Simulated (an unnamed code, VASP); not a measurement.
Two plane-wave programs on Cd4Se3

```
CELL_PARAMETERS angstrom
4.35161 -0.01140 -0.28857
-2.18986 3.78519 -0.00604
-0.87937 -0.52843 13.74057
ATOMIC_POSITIONS crystal
Cd 0.29460 0.14651 0.74077
Cd 0.74018 0.37296 0.47329
Cd 0.26561 0.63272 0.21002
Cd 0.45675 0.22502 0.94352
Se 0.11176 0.05935 0.54283
Se 0.63579 0.31847 0.27816
Se 0.16198 0.57831 0.01440
```

Change from the starting cell: cell x1, atoms moved at random (sigma 0.1 Å) and cell strained at random (1.5 %), then relaxed without symmetry.

Alike in both runs: functional PBE; k mesh 6 × 6 × 2; occupations gaussian, width 0.2 eV; no spin polarisation.

The unnamed code relaxed the structure, and its values are those at the end. VASP's run is a single point on that final structure, the one shown.

|  | VASP | unnamed code |
| --- | --- | --- |
| version | VASP 6.6.1 | unnamed code |
| potentials or method | VASP PAW PBE potentials, release 64 (Cd, Se) | scalar-relativistic, plane waves, PAW |
| plane-wave cutoff (eV) | 520 | 420 |
| valence electrons in the cell | 66 | 128 |

The unnamed code gave:

```
gap on the k mesh at the Fermi level (eV) : 0.41
least direct gap on the mesh (eV)         : 0.41
pressure (GPa)                            : 0.0
```

Question: What did VASP give for the same quantities?

Answer: gap on the k mesh at the Fermi level (eV): 0.41; least direct gap on the mesh (eV): 0.41; pressure (GPa): 0.2.

The functional is the same, so the differences come from potentials, cutoffs and numerics. VASP's potentials hold 66 valence electrons a cell and the unnamed code's 128, so a difference there can come from the potentials and not from the codes.

Cost of the runs:

|  | unnamed code | VASP |
| --- | --- | --- |
| wall time | 8.8 min | not given |
| run on | 1 thread | 1 core |
| processor | Intel Xeon 6975P-C (Granite Rapids) | Intel Xeon Platinum 8559C (Emerald Rapids) |
| launch command | `dft run input.yaml --threads 1 --pin off --max-ram 2560MiB --backend cpu --events-out ev --progress --plain --runs-dir out` | `mpirun -np 1 vasp_std > vasp.out` |

Each run was timed once on a host shared with other jobs, which can slow it. The unnamed code's time covers its whole relaxation, of 19 steps. The unnamed code was a development build.
